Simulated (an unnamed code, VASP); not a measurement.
TePt: VASP beside the unnamed code

Contents of INCAR:

```
SYSTEM = TePt
  ALGO = Normal
  EDIFF = 1E-6
  ENCUT = 500
  GGA = PE
  GGA_COMPAT = .FALSE.
  ISIF = 2
  ISMEAR = -1
  LASPH = .TRUE.
  LCHARG = .TRUE.
  LELF = .TRUE.
  LREAL = .FALSE.
  LVHAR = .TRUE.
  LWAVE = .FALSE.
  NBANDS = 15
  NELM = 120
  PREC = Accurate
  SIGMA = 0.05
```

Contents of KPOINTS:

```
k-points
0
G
  8 8 8
  0 0 0
```

File POSCAR:

```
TePt
1.0
    3.5591902800      0.0000000000      0.0000000000
    0.0000000000      3.5591902800      0.0000000000
    0.0000000000      0.0000000000      3.5591902800
Pt Te
1 1
Direct
    0.0000000000      0.0000000000      0.0000000000
    0.5000000000      0.5000000000      0.5000000000
```

The input input.yaml:

```yaml
crystal:
  lattice:
    - [3.55919028, 0.0, 0.0]
    - [0.0, 3.55919028, 0.0]
    - [0.0, 0.0, 3.55919028]
  atoms:
    - { symbol: Pt, position: [0.0, 0.0, 0.0] }
    - { symbol: Te, position: [0.5, 0.5, 0.5] }
kpoints:
  mp_grid: { grid: [8, 8, 8] }
scf:
  occupations: { method: fermi_dirac, width: 0.05 }
hamiltonian:
  xc: pbe
  pseudopotentials: { kind: all_electron, lapw: { basis_error: 0.001 } }
output:
  forces: true
  stress: true
  eigenvalues: true
  populations: true
```

Alike in both runs: task single point; functional PBE; k mesh 8 × 8 × 8; occupations fermi-dirac, width 0.05 eV; no spin polarisation.

|  | VASP | unnamed code |
| --- | --- | --- |
| version | VASP 6.6.1 | unnamed code |
| potentials or method | VASP PAW PBE potentials, release 64 (Pt, Te), cutoff 500 eV | all-electron LAPW, scalar-relativistic |

```tsv
	VASP	unnamed code	unnamed code less VASP
gap on the k mesh at the Fermi level (eV)	none	none	-
pressure (GPa)	-9.9	-9.7	+0.21
```

A gap of «none» marks a metal or a gap that the smearing closes. The unnamed code ran all-electron here, and VASP with PAW potentials.

Neither program's run includes spin-orbit coupling.

Cost of the runs:

- unnamed code: 13 s of wall time on 1 thread of an Arm Neoverse V2, started by `dft run input.yaml --threads 1 --pin off --max-ram 3072MiB --backend cpu --events-out ev --progress --plain --runs-dir out`.

Each run was timed once on a shared host, so it is rough. A run may also have computed things that aren't shown. The unnamed code was a development build.
